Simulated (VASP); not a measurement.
Mg, 1 atom in the cell. Symmetry: Im-3m, No. 229, cubic system. The conventional cell has a = 3.607 Å, b = 3.607 Å, c = 3.607 Å, α = 90.00°, β = 90.00°, γ = 90.00°. Mg (site symmetry m-3m) has 14 Mg at 3.12 to 3.61 Å within 4.1 Å.  This cell differs from its parent crystal: volume scaled by 1.02.

| Quantity | Value |
| --- | --- |
| Program | VASP 6.6.1 |
| Task | electric field gradients |
| Functional | PBE |
| Potentials or basis | VASP PAW PBE potentials, release 64 (Mg) |
| Cutoff | 520 eV |
| k mesh | 13 × 13 × 13 |
| Occupations | fermi-dirac, width 0.05 eV |
| Spin | no spin polarisation |
| Dipole correction | no |
| Further INCAR settings | ALGO = Normal; EDIFF = 1e-08; NBANDS = 7 |

Potentials or basis: VASP PAW PBE potentials, release 64 (Mg).

Run with:

```bash
$ cat potpaw_PBE.64/Mg/POTCAR > POTCAR
$ mpirun -np 1 vasp_std > vasp.out
```

Hardware: 1 thread of Intel Xeon 8259CL (shared host).

Problem. How long does it take, and how much memory?

Solution. Run time: 16 s on 1 thread of Intel Xeon 8259CL, with other jobs on the host, peak memory 0.14 GiB. Counts: scf iterations 12, k points 84.
